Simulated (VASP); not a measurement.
# SiC5 (P-62m) in VASP: further runs, part 2 of 2

VASP 6.6.1. Earlier steps stand in the parts before.

**3. Relaxation of cell and atoms, PBE**

This run uses another cell than the first one, of 11.75 Å³/atom.

File INCAR:

```
SYSTEM = SiC5
ALGO     = Normal         ! electronic algorithm
EDIFF    = 1E-7           ! SCF threshold, eV
EDIFFG   = -0.04          ! ionic threshold
ENCUT    = 1300           ! plane-wave cutoff, eV
GGA      = PE             ! functional
GGA_COMPAT= .False.      
IBRION   = 2              ! ionic algorithm
ISIF     = 3              ! what is computed and relaxed
ISMEAR   = 0              ! smearing method
LASPH    = .True.         ! aspherical terms in the spheres
LCHARG   = .False.        ! write CHGCAR
LREAL    = .False.        ! projectors in reciprocal space
LWAVE    = .False.        ! write WAVECAR
NELM     = 120            ! most SCF steps
NELMIN   = 4            
NSW      = 90             ! ionic steps
PREC     = Accurate       ! precision mode
SIGMA    = 0.1            ! smearing width, eV
```

File KPOINTS:

```
k-points
0
Gamma
  6 6 4
  0 0 0
```

File POSCAR:

```
SiC5
1.0
    4.4056632600      0.0000000000      0.0000000000
   -2.2028316300      3.8154163000      0.0000000000
    0.0000000000      0.0000000000      4.1929650800
Si C
1 5
Direct
    0.0000000000      0.0000000000      0.5000000000
    0.3333333300      0.6666666700      0.5000000000
    0.0000000000      0.6707944300      0.0000000000
    0.6707944300      0.0000000000      0.0000000000
    0.3292055700      0.3292055700      0.0000000000
    0.6666666700      0.3333333300      0.5000000000
```

Potentials or basis: VASP PAW PBE potentials, release 64 (Si, C_h).

The run is started by

```console
> cat potpaw_PBE.64/Si/POTCAR potpaw_PBE.64/C_h/POTCAR > POTCAR
> mpirun -np 1 vasp_std > vasp.out
```

OUTCAR:

```text
SYSTEM = SiC5
   EDIFF = 1E-7
   EDIFFG = -0.04
   ENCUT = 1300
   GGA = PE
   IBRION = 2
   ISIF = 3
   ISMEAR = 0
   LASPH = .True.
   LREAL = .False.
   NELM = 120
   NELMIN = 4
   NSW = 90
   PREC = Accurate

 ion  position               nearest neighbor table
   1  0.000  0.000  0.500-
   2  0.333  0.667  0.500-
   3  0.000  0.671  0.000-
   4  0.671  0.000  0.000-
   5  0.329  0.329  0.000-
   6  0.667  0.333  0.500-

  LATTYP: Found a hexagonal cell.
 ALAT       =     4.4056632600
 C/A-ratio  =     0.9517216438

  Lattice vectors:

 A1 = (   4.4056632600,   0.0000000000,   0.0000000000)
 A2 = (  -2.2028316300,   3.8154163000,   0.0000000000)
 A3 = (   0.0000000000,   0.0000000000,   4.1929650800)

Analysis of symmetry for initial positions (statically):
=====================================================================
 Subroutine PRICEL returns:
 Original cell was already a primitive cell.

 Routine SETGRP: Setting up the symmetry group for a
 hexagonal supercell.

 Subroutine GETGRP returns: Found 12 space group operations
 (whereof 12 operations were pure point group operations)
 out of a pool of 24 trial point group operations.

The static configuration has the point symmetry D_3h.

Analysis of symmetry for dynamics (positions and initial velocities):
=====================================================================
 Subroutine PRICEL returns:
 Original cell was already a primitive cell.

 Routine SETGRP: Setting up the symmetry group for a
 hexagonal supercell.

 Subroutine GETGRP returns: Found 12 space group operations
 (whereof 12 operations were pure point group operations)
 out of a pool of 24 trial point group operations.

The dynamic configuration has the point symmetry D_3h.

 Subroutine INISYM returns: Found 12 space group operations
 (whereof 12 operations are pure point group operations),
 and found     1 'primitive' translations

----------------------------------------------------------------------------------------

                                     Primitive cell

  volume of cell :      70.4814

  direct lattice vectors                    reciprocal lattice vectors
     4.405663260  0.000000000  0.000000000     0.226980580  0.131047299  0.000000000
    -2.202831630  3.815416300  0.000000000     0.000000000  0.262094598  0.000000000
     0.000000000  0.000000000  4.192965080     0.000000000  0.000000000  0.238494712

  length of vectors
     4.405663260  4.405663257  4.192965080     0.262094597  0.262094598  0.238494712

  position of ions in fractional coordinates (direct lattice)
     0.000000000  0.000000000  0.500000000
     0.333333330  0.666666670  0.500000000
     0.000000000  0.670794430  0.000000000
     0.670794430  0.000000000  0.000000000
     0.329205570  0.329205570  0.000000000
     0.666666670  0.333333330  0.500000000

  ion indices of the primitive-cell ions
   primitive index   ion index
                 1           1
                 2           2
                 3           3
                 4           4
                 5           5
                 6           6

----------------------------------------------------------------------------------------

 KPOINTS: k-points

Automatic generation of k-mesh.
[... 51 lines left out ...]
   NGXF,Y,Z  is equivalent  to a cutoff of  40.75, 40.75, 39.65 a.u.
 SYSTEM =  SiC5
   PREC   = accura    normal or accurate (medium, high low for compatibility)
   ISTART =      0    job   : 0-new  1-cont  2-samecut
   ICHARG =      2    charge: 1-file 2-atom 10-const
   ISPIN  =      1    spin polarized calculation?
   LNONCOLLINEAR =      F non collinear calculations
   LSORBIT =      F    spin-orbit coupling
   LASPH  =      T    aspherical Exc in radial PAW
   ENCUT  = 1300.0 eV  95.55 Ry    9.77 a.u.  12.95 12.95 12.33*2*pi/ulx,y,z
   NELM   =    120;   NELMIN=  4; NELMDL= -5     # of ELM steps
   EDIFF  = 0.1E-06   stopping-criterion for ELM
   LREAL  =      F    real-space projection
   EDIFFG = -.4E-01   stopping-criterion for IOM
   NSW    =     90    number of steps for IOM
   IBRION =      2    ionic relax: 0-MD 1-quasi-New 2-CG
   NFREE  =      1    steps in history (QN), initial steepest desc. (CG)
   ISIF   =      3    stress and relaxation
   ISYM   =      2    0-nonsym 1-usesym 2-fastsym
   POTIM  = 0.5000    time-step for ionic-motion
   TEBEG  =    0.0;   TEEND  =   0.0 temperature during run
   PSTRESS=    0.0 pullay stress
   NELECT =      24.0000    total number of electrons
   NUPDOWN=      -1.0000    fix difference up-down
   EMIN   =  10.00;   EMAX   =-10.00  energy-range for DOS
   EFERMI =   0.00;   METHOD = LEGACY
   ISMEAR =     0;   SIGMA  =   0.10  broadening in eV -4-tet -1-fermi 0-gaus
   EFERMI_NEDOS =   21; number of points for ismear=-14 and -15
   IALGO  =     38    algorithm
   IMIX   =      4    mixing-type and parameters
     AMIX     =   0.40;   BMIX     =  1.00
     AMIX_MAG =   1.60;   BMIX_MAG =  1.00
  volume/ion in A,a.u.               =      11.75        79.27
  Fermi-wavevector in a.u.,A,eV,Ry     =   1.143195  2.160326 17.781392  1.306895
  Thomas-Fermi vector in A             =   2.279891
   LORBIT       =      0    0 simple, 1 ext, 2 COOP (PROOUT), +10 PAW based schemes
   GGA     = PE    functional components
   LHFCALC =     F    Hartree Fock is set to
   AEXX    =    0.0000 exact exchange contribution
   IVDW    =     0    specifies the selected vdW correction
   LEPSILON=     F    determine dielectric tensor
   LRPA    =     F    only Hartree local field effects (RPA)
 conjugate gradient relaxation of ions
 non-spin polarized calculation
 Gauss-broadening in eV      SIGMA  =   0.10
  energy-cutoff  :     1300.00
  volume of cell :       70.48
 maximum number of plane-waves:      7557
 NGX is ok and might be reduce to    54

--------------------------------------- Ionic step        1  -------------------------------------------

 number of electron      24.0000000 magnetization

 Free energy of the ion-electron system (eV)
  ---------------------------------------------------
  ext. energy  EPLUGINS =         0.00000000
  ---------------------------------------------------
  free energy    TOTEN  =       -27.08456931 eV

  energy without entropy =      -27.06617750  energy(sigma->0) =      -27.07537340

------------------------ aborting loop because EDIFF is reached ----------------------------------------

  FORCE on cell =-STRESS in cart. coord.  units (eV):
  Direction    XX          YY          ZZ          XY          YZ          ZX
  --------------------------------------------------------------------------------------
  -------------------------------------------------------------------------------------
  Total      -13.1255775    -13.1255775    -12.0170787      0.0000000      0.0000000      0.0000000
  in kB     -298.3695692   -298.3695686   -273.1712647      0.0000000      0.0000000      0.0000000
  external PRESSURE =    -289.9701342 kB  Pullay stress =       0.0000000 kB
[... 101 lines left out ...]
  FREE ENERGIE OF THE ION-ELECTRON SYSTEM (eV)
  ---------------------------------------------------
  free  energy   TOTEN  =       -30.4612160465 eV

  energy  without entropy=      -30.4442211375  energy(sigma->0) =      -30.45271859

 E-fermi :  10.0274     XC(G=0): -12.5414

 val. band max:        9.9970062857   @ k =   0.3333   0.1667   0.2500
 cond. band min:      10.0291323362   @ k =   0.3333   0.1667   0.0000
 fundamental gap:      0.0321260506
 Fermi energy:        10.0274243606

 k-point     1 :       0.0000    0.0000    0.0000
  band No.  band energies     occupation
      1     -10.3832      2.00000
      2      -7.3332      2.00000
      3      -0.3278      2.00000
      4       1.9221      2.00000
      5       3.8842      2.00000
      6       3.8842      2.00000
[... 376 lines left out ...]
      3      -3.7977      2.00000
      4      -2.2283      2.00000
      5      -1.6758      2.00000
      6      -1.6758      2.00000
[... 8 lines left out ...]
     15      10.8724      0.00000
     16      10.8724      0.00000

[... ionic steps 4 to 33 ...]

--------------------------------------- Ionic step       34  -------------------------------------------

 number of electron      24.0000000 magnetization

------------------------ aborting loop because EDIFF is reached ----------------------------------------
[... 75 lines left out ...]
--------------------------------------- Ionic step       36  -------------------------------------------

 number of electron      24.0000000 magnetization

 Free energy of the ion-electron system (eV)
  ---------------------------------------------------
  ext. energy  EPLUGINS =         0.00000000
  ---------------------------------------------------
  free energy    TOTEN  =       -33.61085253 eV

  energy without entropy =      -33.59203165  energy(sigma->0) =      -33.60144209

 E-fermi :   4.5776     XC(G=0): -10.1678

 val. band max:        4.5477974872   @ k =   0.3333   0.1667   0.5000
 cond. band min:       4.6056025750   @ k =   0.3333   0.3333   0.2500
 fundamental gap:      0.0578050878
 Fermi energy:         4.5775875782

 k-point     1 :       0.0000    0.0000    0.0000
  band No.  band energies     occupation
      1     -14.3511      2.00000
      2     -11.1786      2.00000
      3      -2.3615      2.00000
      4      -1.6838      2.00000
      5      -1.0536      2.00000
      6      -1.0536      2.00000
[... 421 lines left out ...]
  FREE ENERGIE OF THE ION-ELECTRON SYSTEM (eV)
  ---------------------------------------------------
  free  energy   TOTEN  =       -33.6108525344 eV

  energy  without entropy=      -33.5920316451  energy(sigma->0) =      -33.60144209

 reached required accuracy - stopping structural energy minimisation
```

Wall time 29 min (1 thread of AMD EPYC 9R14 (Zen 4), shared host); peak memory 0.43 GiB.

Results:

```yaml
Free_energy: -33.6109 eV
Relaxed_volume: 11.56 Å³/atom
Relaxed_cell: a = 3.581 Å, b = 3.581 Å, c = 6.245 Å, α = 90.00°, β = 90.00°, γ = 120.00°
Space_group_after_relaxing_to_0.1_Å: P-62m (No. 189)
Energy_gained_by_relaxing: 1087.7 meV/atom
Ionic_steps: 36
Pressure_after_relaxing: 0.0 GPa
Largest_force_after_relaxing: 0.006 eV/Å
Band_gap_on_the_k_mesh: zero (bands 12 and 13 overlap by 1.47 eV)
```

Forces on the atoms (eV/Å):
```
Si   0.000  0.000  0.000
C    0.000  0.000  0.000
C    0.003 -0.005  0.000
C   -0.006  0.000  0.000
C    0.003  0.005  0.000
C    0.000  0.000  0.000
```

Step by step:
```
step  energy change (eV)  largest force (eV/Å)  pressure (GPa)  volume (Å³)
   1              0.0000                0.2207          -29.00        70.48
   2             -3.0570                0.3259          -15.58        50.94
   3             -3.3766                0.3455           -0.54        45.47
   4             -3.3773                0.3464            1.09        45.04
   5             -3.5129                0.5501            3.69        44.55
   6             -3.7235                1.4484           18.32        42.75
   7             -0.9737                1.0895          103.66        37.89
   8             -3.6697                1.3902           20.51        42.49
   9             -3.7250                1.5866           20.33        42.66
  10             -3.8727                2.0968           20.51        43.15
  11             -4.2101                2.4801           22.19        44.04
  12             -4.4939                0.6639           44.30        45.50
  13             -4.5231                1.8418           34.15        45.08
  14             -4.5362                1.3206           38.65        45.29
  15             -4.7282                0.9439           39.88        46.35
  16             -4.9265                2.9980           46.16        49.54
  17             -5.3274                3.6727           38.36        52.38
  18             -5.8237                6.8374           22.53        61.49
  19             -6.4605                1.3044            5.94        64.69
  20             -6.5071                0.2877            0.65        66.06
  21             -6.5073                0.1867            0.99        65.97
  22             -6.5085                0.1699            0.85        66.10
  23             -6.5113                0.1191            0.46        66.50
  24             -6.5135                0.0175           -0.30        67.31
  25             -6.5150                0.1049            0.04        67.41
  26             -6.5160                0.3168            0.62        67.57
  27             -6.5166                0.3063            0.62        67.63
  28             -6.5185                0.2756            0.62        67.78
  29             -6.5215                0.2138            0.64        68.10
  30             -6.5250                0.0963            0.70        68.72
  31             -6.5209                0.1245            0.89        69.94
  32             -6.5254                0.0455            0.73        69.00
  33             -6.5259                0.0539            0.31        69.12
  34             -6.5259                0.0867            0.17        69.17
  35             -6.5262                0.0460            0.11        69.25
  36             -6.5263                0.0057            0.04        69.36
```

Final structure:
```yaml
crystal:
  lattice:
    - [3.58127, 0.00000, 0.00000]
    - [-1.79064, 3.10147, 0.00000]
    - [0.00000, 0.00000, 6.24490]
  atoms:
    - { symbol: Si, position: [0.00000, 0.00000, 0.50000] }
    - { symbol: C, position: [0.33333, 0.66667, 0.50000] }
    - { symbol: C, position: [0.00000, 0.77362, 0.00000] }
    - { symbol: C, position: [0.77362, 0.00000, 0.00000] }
    - { symbol: C, position: [0.22638, 0.22638, 0.00000] }
    - { symbol: C, position: [0.66667, 0.33333, 0.50000] }
```

Levels at points of the mesh, in eV from the Fermi level:
```tsv
k point	band 8	band 9	band 10	band 11	band 12	band 13	band 14	band 15	band 16
(0.00, 0.00, 0.00)	-4.48	-4.23	-3.49	-2.40	-2.40	-0.61	-0.61	0.73	2.80
(0.50, 0.00, 0.00)	-4.99	-3.73	-2.54	-0.64	0.67	1.16	2.20	3.16	3.48
(0.00, 0.00, 0.50)	-4.48	-4.48	-4.23	-2.42	-2.42	-0.64	-0.64	1.16	2.75
(0.50, 0.00, 0.50)	-4.35	-3.90	-2.08	-1.13	0.66	1.23	1.32	2.96	3.59
```

Caveat: the k points lie up to 0.34 Å⁻¹ apart in the final cell, too coarse for converged energies and pressures of a metal; a cell axis changed by over 15 % at a fixed basis, so the end point is rough.

The gap in the log of VASP goes by the Fermi energy; the results here count the filled bands.